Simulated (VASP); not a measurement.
ZrS2, 3 atoms in the cell. The cell holds a slab with vacuum, 3 atoms: a = 3.717 Å, b = 3.717 Å, c = 24.120 Å, α = 90.00°, β = 90.00°, γ = 120.00°. 

```yaml
Program: VASP 6.6.1
Task: single point
Functional: PBE
Potentials_or_basis: VASP PAW PBE potentials, release 64 (S, Zr_sv)
Cutoff: 400 eV
k_mesh: 12 × 12 × 1
Occupations: gaussian, width 0.04 eV
Spin: no spin polarisation
Dipole_correction: yes
Further_INCAR_settings: ALGO = Normal; EDIFF = 1e-06; NBANDS = 19; NELMDL = -8
```

Potentials or basis: VASP PAW PBE potentials, release 64 (S, Zr_sv).

The run is started by

```console
$ cat potpaw_PBE.64/S/POTCAR potpaw_PBE.64/Zr_sv/POTCAR > POTCAR
$ mpirun -np 1 vasp_std > vasp.out
```

Hardware: 1 thread of Intel Xeon 8481C, on a shared host.

Estimate the wall time of this run.

It took 2.2 min on 1 thread of Intel Xeon 8481C, on a shared host, peak memory 0.31 GiB. Counts: scf iterations 24, k points 19.
